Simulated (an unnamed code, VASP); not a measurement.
**Two plane-wave programs on Al**

```
Al
1.0
     0.00000    1.99159    1.99159
     1.99159    0.00000    1.99159
     1.99159    1.99159    0.00000
Al
1
Direct
  0.00000 0.00000 0.00000
```

Alike in both runs: task relaxation of cell and atoms; functional LDA; k mesh 19 × 19 × 19; occupations fermi-dirac, width 0.08 eV; no spin polarisation.

|  | VASP | unnamed code |
| --- | --- | --- |
| version | VASP 6.6.1 | unnamed code |
| potentials or method | VASP PAW LDA potentials, release 64 (Al) | PAW with the unnamed code's default frozen-core files, scalar-relativistic |
| plane-wave cutoff (eV) | 600 | 420 |
| valence electrons in the cell | 3 | 3 |

VASP gave:

```
relaxed volume (Å³/atom)                                                      : 15.82
relaxed length of the cell vector where the two differ most in proportion (Å) : 2.818
```

**Question.** Which values does the unnamed code return?

**Answer.** Relaxed volume (Å³/atom): 15.80; relaxed length of the cell vector where the two differ most in proportion (Å): 2.817.

LDA's correlation is that of Perdew and Zunger in VASP and of Perdew and Wang (1992) in the unnamed code.

Cost of the runs:

|  | VASP | unnamed code |
| --- | --- | --- |
| wall time | not given | 0.83 s |
| run on | 1 core | 2 threads |
| processor | AMD EPYC 9R45 (Zen 5) | Intel Xeon 6975P-C (Granite Rapids) |
| launch command | `mpirun -np 1 vasp_std > vasp.out` | `dft run input.yaml --threads 2 --pin off --max-ram 4096MiB --backend cpu --events-out ev --progress --plain --runs-dir out` |

Each time is that of a single run on a shared host, so it is rough. The unnamed code's time covers its whole relaxation, of 2 steps. The unnamed code was a development build.
